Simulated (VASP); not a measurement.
**H2CS3: single point with PBE+D3(BJ)**

The system is H2CS3.

```
S H C
1.0
     8.33560    0.00000    0.00000
     0.00000    8.09890    0.00000
     0.00000    0.00000    8.22248
S H C
18 12 6
Direct
  0.31859 0.37740 0.69398
  0.08287 0.18231 0.42017
  0.87491 0.42875 0.17248
  0.98488 0.33984 0.75851
  0.58666 0.30236 0.90575
  0.44286 0.91003 0.66408
  0.50323 0.69628 0.08263
  0.73910 0.66310 0.79583
  0.73754 0.25415 0.47263
  0.48090 0.07190 0.27486
  0.19100 0.76250 0.30209
  0.27067 0.39335 0.21639
  0.82682 0.86146 0.35764
  0.60239 0.58783 0.47559
  0.85726 0.02060 0.99301
  0.21920 0.09040 0.96011
  0.15914 0.66889 0.96083
  0.08301 0.80653 0.62391
  0.20538 0.37867 0.56088
  0.45301 0.38625 0.60302
  0.00806 0.06339 0.30812
  0.24221 0.10490 0.39791
  0.92777 0.58550 0.11989
  0.92596 0.37964 0.02083
  0.96087 0.47443 0.66457
  0.83520 0.32692 0.81343
  0.45742 0.37240 0.97320
  0.52531 0.15021 0.85792
  0.34242 0.03717 0.64153
  0.58011 0.00583 0.62819
  0.62563 0.68802 0.94103
  0.62468 0.13829 0.38139
  0.24686 0.57751 0.26569
  0.71157 0.71010 0.37571
  0.03381 0.07585 0.99543
  0.10396 0.72249 0.79014
```

| Quantity | Value |
| --- | --- |
| Program | VASP 6.6.1 |
| Task | single point |
| Functional | PBE |
| Dispersion | D3(BJ) |
| Potentials or basis | VASP PAW PBE potentials, release 64 (S, H, C) |
| Cutoff | 520 eV |
| k mesh | 1 × 1 × 1 |
| Occupations | fermi-dirac, width 0.05 eV |
| Spin | no spin polarisation |

| Item | Value |
| --- | --- |
| Pressure | 3.2 GPa |
| Largest force | 3.140 eV/Å |
| Band gap on the k mesh | 2.01 eV |
| Dispersion energy per atom | -0.168 eV |

Forces on the atoms (eV/Å):
```
S   -1.023  0.008 -1.305
S    0.328 -2.858 -1.258
S    0.369  1.485 -1.091
S    0.461 -0.205 -0.105
S    0.655 -1.035 -0.206
S    1.214  0.539  0.176
S    0.325  0.303 -0.215
S    0.774  0.245 -0.418
S    1.271  0.419  1.249
S    0.419 -0.178  0.295
S    0.543 -1.527 -0.042
S    0.043  1.206  0.167
S   -0.032 -0.490 -0.353
S   -0.079  0.347 -0.877
S   -1.026  0.047  0.344
S   -0.772 -0.010  0.667
S    0.025 -0.543 -0.038
S   -0.411  0.401 -0.670
H    1.394  0.233  0.919
H   -0.280 -0.203 -0.197
H    1.029  1.588  1.024
H   -1.184  0.680  0.122
H   -0.409 -0.892  0.606
H   -0.049 -0.089  0.462
H   -0.187 -0.015  0.126
H   -0.754  0.153 -0.093
H   -0.380 -0.090  0.093
H   -0.094  0.690  0.312
H   -0.015  0.339 -0.108
H   -1.054 -0.721  0.293
C   -0.544 -0.073  0.570
C   -1.978 -0.480 -1.641
C   -0.482  0.446  0.683
C   -0.222  0.218  0.991
C    1.787 -0.551 -0.796
C    0.339  0.613  0.311
```

Stress tensor (GPa, compression positive):
```
 3.25  0.20 -0.45
 0.20  1.76 -1.10
-0.45 -1.10  4.74
```

Levels at points of the mesh, in eV from the valence-band top:
| k point | band 69 | band 70 | band 71 | band 72 | band 73 | band 74 | band 75 | band 76 |
| --- | --- | --- | --- | --- | --- | --- | --- | --- |
| (0.00, 0.00, 0.00) | -0.56 | -0.37 | -0.19 | 0.00 | 2.01 | 2.13 | 2.21 | 2.39 |

Wall time 2.2 min on 1 thread of Intel Xeon 8481C, with other jobs on the host, peak memory 0.49 GiB.

Caveat: the k points lie up to 0.78 Å⁻¹ apart; the atoms stand as in a frame of molecular dynamics.
